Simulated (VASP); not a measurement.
Here is a VASP 6.6.1 calculation.

The input INCAR:

```
ALGO = Normal
EDIFF = 1E-6
ENCUT = 600
GGA = PE
GGA_COMPAT = F
ISIF = 2
ISMEAR = 0
LASPH = T
LCHARG = T
LELF = T
LREAL = F
LVHAR = T
LWAVE = F
NBANDS = 16
NELM = 120
PREC = Accurate
SIGMA = 0.014
```

The input KPOINTS:

```
k-points
0
Gamma
  10 10 10
```

Contents of POSCAR:

```
NbC
1.0
    0.0000000000      2.2345500000      2.2345500000
    2.2345500000      0.0000000000      2.2345500000
    2.2345500000      2.2345500000      0.0000000000
Nb C
1 1
Direct
    0.0000000000      0.0000000000      0.0000000000
    0.5000000000      0.5000000000      0.5000000000
```

Potentials or basis: VASP PAW PBE potentials, release 64 (Nb_sv, C).

Command:

```bash
$ cat potpaw_PBE.64/Nb_sv/POTCAR potpaw_PBE.64/C/POTCAR > POTCAR
$ mpirun -np 1 vasp_std > vasp.out
```

Task: Estimate the pressure.

Result: 2.5 GPa.

Task: Estimate the band gap on the k mesh.

Result: Zero (an odd number of electrons rules out a gap without spin polarisation).

Caveat: an odd number of electrons without spin polarisation forces a metal; a magnetic or distorted state may lie lower.

Timing: the PBE single point behind this (2 atoms in its input) took 21 s on one MPI rank of Intel Xeon Platinum 8259CL (Skylake/Cascade Lake). The host was shared with other jobs.
